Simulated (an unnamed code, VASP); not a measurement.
Cu8O: VASP beside the unnamed code

```
CELL_PARAMETERS angstrom
3.06082 -3.07798 0.00000
3.06082 3.07798 0.00000
0.00000 0.00000 5.39992
ATOMIC_POSITIONS crystal
Cu 0.78890 0.78890 0.50000
Cu 0.21110 0.21110 0.50000
Cu 0.81186 0.81186 0.00000
Cu 0.18814 0.18814 0.00000
Cu 0.27702 0.72298 0.27336
Cu 0.27702 0.72298 0.72664
Cu 0.72298 0.27702 0.72664
Cu 0.72298 0.27702 0.27336
O 0.50000 0.50000 0.00000
```

Alike in both runs: functional PBEsol; k mesh 8 × 8 × 8; occupations gaussian, width 0.1 eV; no spin polarisation.

The unnamed code relaxed the structure, and its values are those at the end. VASP's run is a single point on that final structure, the one shown.

```csv
,VASP,unnamed code
version,VASP 6.6.1,unnamed code
potentials or method,"VASP PAW PBE potentials, release 64 (Cu, O)","scalar-relativistic, plane waves, PAW"
plane-wave cutoff (eV),520,420
valence electrons in the cell,94,158
```

The unnamed code gave:

* gap on the k mesh at the Fermi level (eV): none
* pressure (GPa): 0.0
* rms of the force components (eV/Å): 0.001

Q: Estimate VASP's values.

A: gap on the k mesh at the Fermi level (eV): none; pressure (GPa): 0.5; rms of the force components (eV/Å): 0.012.

VASP's potentials were made for PBE, not for PBEsol. A gap of «none» marks a metal or a gap that the smearing closes. With one functional, cell and mesh, what is left measures potentials, basis and numerics. VASP's potentials hold 94 valence electrons a cell and the unnamed code's 158, so a difference there can come from the potentials and not from the codes.

Time and hardware:

|  | VASP | unnamed code |
| --- | --- | --- |
| wall time | not given | 261 s |
| run on | 1 core | 2 threads |
| processor | virtual AMD Turin | Arm Neoverse V2 |
| launch command | `mpirun -np 1 vasp_std > vasp.out` | `dft run input.yaml --threads 2 --pin off --max-ram 5120MiB --backend cpu --events-out ev --progress --plain --runs-dir out` |

Each time is that of a single run on a shared host, so it is rough. The unnamed code's time covers its whole relaxation, of 6 steps. The unnamed code was a development build.
